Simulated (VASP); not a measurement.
# Os: relaxation of cell and atoms with r2SCAN

The system is Os.

```xyz
2
Lattice="2.7341 0.0000 0.0000 -1.3671 2.3678 0.0000 0.0000 0.0000 4.3197" Properties=species:S:1:pos:R:3 pbc="T T T"
Os    0.0000    1.5785    1.0799
Os    1.3671    0.7893    3.2398
```

- Program: VASP 6.6.1
- Task: relaxation of cell and atoms
- Functional: r2SCAN
- Potentials or basis: VASP PAW PBE potentials, release 64 (Os)
- Cutoff: 600 eV
- k mesh: 14 × 14 × 8
- Occupations: fermi-dirac, width 0.1 eV
- Spin: no spin polarisation
- Dipole correction: no
- Further INCAR settings: ALGO = Normal; EDIFF = 1e-07; IBRION = 2; EDIFFG = -0.002; NSW = 100; ISIF = 3

The relaxed volume is 14.06 Å³/atom, the relaxed cell is a = 2.741 Å, b = 2.741 Å, c = 4.320 Å, α = 90.00°, β = 90.00°, γ = 120.00° and the space group after relaxing (to 0.1 Å) is P6_3/mmc (No. 194). The energy gained by relaxing is 0.6 meV/atom and the ionic steps are 5. The pressure after relaxing is 0.0 GPa and the band gap on the k mesh is zero (bands 8 and 9 overlap by 3.87 eV).

Step by step:
```tsv
step	energy change (eV)	largest force (eV/Å)	pressure (GPa)	volume (Å³)
1	0.0000	0.0000	2.26	27.96
2	0.0191	0.0000	-9.47	28.77
3	-0.0011	0.0000	-0.13	28.12
4	-0.0011	0.0000	0.17	28.10
5	-0.0012	0.0000	0.00	28.11
```

Final structure:
```
Os
1.0
     2.74131    0.00000    0.00000
    -1.37066    2.37405    0.00000
     0.00000    0.00000    4.31959
Os
2
Direct
  0.33333 0.66667 0.25000
  0.66667 0.33333 0.75000
```

Levels at points of the mesh, in eV from the Fermi level:
```
           k point  band 6  band 7  band 8  band 9  band 10  band 11
(0.00, 0.00, 0.00)   -2.31   -2.31   -1.68   -1.68     0.01     1.71
(0.50, 0.00, 0.00)   -2.70   -1.96    2.04    2.62     2.77     4.52
(0.00, 0.00, 0.50)   -3.40   -3.40   -3.40    0.88     0.88     0.88
(0.50, 0.00, 0.50)   -1.30   -0.21   -0.21    2.39     2.39     3.38
```

It took 29 min on 1 thread of Oxide Virtual Turin-like Processor, on a shared host, peak memory 0.17 GiB.

Caveat: the PAW data sets were made with another functional, which shifts forces and pressure a little; spin-orbit coupling is left out, which moves the levels of the heavy elements. Zero-point motion and thermal expansion aren't in these numbers.
